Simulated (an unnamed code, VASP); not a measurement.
## LiSi16: VASP beside the unnamed code

File INCAR:

```
SYSTEM = LiSi16
  ALGO = Normal
  EDIFF = 1E-7
  EDIFFG = -0.08
  ENCUT = 520
  GGA = PE
  IBRION = 2
  ISIF = 2
  ISMEAR = -1
  ISPIN = 2
  IVDW = 12
  KPAR = 2
  LASPH = .TRUE.
  LCHARG = .FALSE.
  LORBIT = 11
  LREAL = Auto
  LWAVE = .FALSE.
  MAGMOM = 0 0 0 0 0 0 0 0 0 0 0 0 0 0 0 0 1
  NELM = 150
  NSW = 45
  PREC = Accurate
  SIGMA = 0.02
```

Contents of KPOINTS:

```
k-points
0
G
  2 2 2
  0 0 0
```

POSCAR

```
LiSi16
1.0
    0.0000000000      5.4300000000      5.4300000000
    5.4300000000      0.0000000000      5.4300000000
    5.4300000000      5.4300000000      0.0000000000
Si Li
16 1
Direct
    0.0000000000      0.0000000000      0.0000000000
    0.1250000000      0.1250000000      0.1250000000
    0.0000000000      0.0000000000      0.5000000000
    0.1250000000      0.1250000000      0.6250000000
    0.0000000000      0.5000000000      0.0000000000
    0.1250000000      0.6250000000      0.1250000000
    0.0000000000      0.5000000000      0.5000000000
    0.1250000000      0.6250000000      0.6250000000
    0.5000000000      0.0000000000      0.0000000000
    0.6250000000      0.1250000000      0.1250000000
    0.5000000000      0.0000000000      0.5000000000
    0.6250000000      0.1250000000      0.6250000000
    0.5000000000      0.5000000000      0.0000000000
    0.6250000000      0.6250000000      0.1250000000
    0.5000000000      0.5000000000      0.5000000000
    0.6250000000      0.6250000000      0.6250000000
    0.8102496000      0.8203542000      0.3129815000
```

Input for the unnamed code:

```yaml
crystal:
  lattice:
    - [0.0, 5.43, 5.43]
    - [5.43, 0.0, 5.43]
    - [5.43, 5.43, 0.0]
  atoms:
    - { symbol: Si, position: [0.0, 0.0, 0.0] }
    - { symbol: Si, position: [0.125, 0.125, 0.125] }
    - { symbol: Si, position: [0.0, 0.0, 0.5] }
    - { symbol: Si, position: [0.125, 0.125, 0.625] }
    - { symbol: Si, position: [0.0, 0.5, 0.0] }
    - { symbol: Si, position: [0.125, 0.625, 0.125] }
    - { symbol: Si, position: [0.0, 0.5, 0.5] }
    - { symbol: Si, position: [0.125, 0.625, 0.625] }
    - { symbol: Si, position: [0.5, 0.0, 0.0] }
    - { symbol: Si, position: [0.625, 0.125, 0.125] }
    - { symbol: Si, position: [0.5, 0.0, 0.5] }
    - { symbol: Si, position: [0.625, 0.125, 0.625] }
    - { symbol: Si, position: [0.5, 0.5, 0.0] }
    - { symbol: Si, position: [0.625, 0.625, 0.125] }
    - { symbol: Si, position: [0.5, 0.5, 0.5] }
    - { symbol: Si, position: [0.625, 0.625, 0.625] }
    - { symbol: Li, position: [0.8102496, 0.8203542, 0.3129815], spin: 1.0 }
magnetization:
  spin_polarized: true
basis:
  ecutwfc: 420.0
kpoints:
  mp_grid: { grid: [2, 2, 2] }
hamiltonian:
  xc: pbe
  dispersion: d3bj
  pseudopotentials: { kind: paw, paw: { folder: soft_1 } }
scf:
  occupations: { method: fermi_dirac, width: 0.02 }
  lower_state_search: "off"
relax:
  f_tol: 0.08
  max_steps: 25
  adjacent_minimum: "off"
```

Alike in both runs: task relaxation of the atoms; functional PBE; dispersion D3(BJ); k mesh 2 × 2 × 2; occupations fermi-dirac, width 0.02 eV; collinear spin.

```csv
,VASP,unnamed code
version,VASP 6.6.1,unnamed code
potentials or method,"VASP PAW PBE potentials, release 64 (Si, Li_sv)","scalar-relativistic, plane waves, PAW"
plane-wave cutoff (eV),520,420
valence electrons in the cell,67,67
```

|  | VASP | unnamed code | unnamed code less VASP |
| --- | --- | --- | --- |
| net moment per atom (μB) | 0.00 | 0.00 | 0.000 |

The unnamed code's warnings: seeded moment not kept.

The k mesh is coarse, so the values compare programs but aren't converged. Noted on VASP's run: the cutoff is under 1.25 times that of the potentials, so the pressure is a little rough.

Time and hardware:

- unnamed code: 148 s of wall time on 1 thread of an Arm Neoverse V1, started by `dft run input.yaml --threads 1 --pin off --max-ram 3072MiB --backend cpu --events-out ev --progress --plain --runs-dir out`.

Each time is that of a single run on a shared host, so it is rough. The unnamed code's time covers its whole relaxation, of 9 steps. The unnamed code was a development build. These times show the scale of the cost.
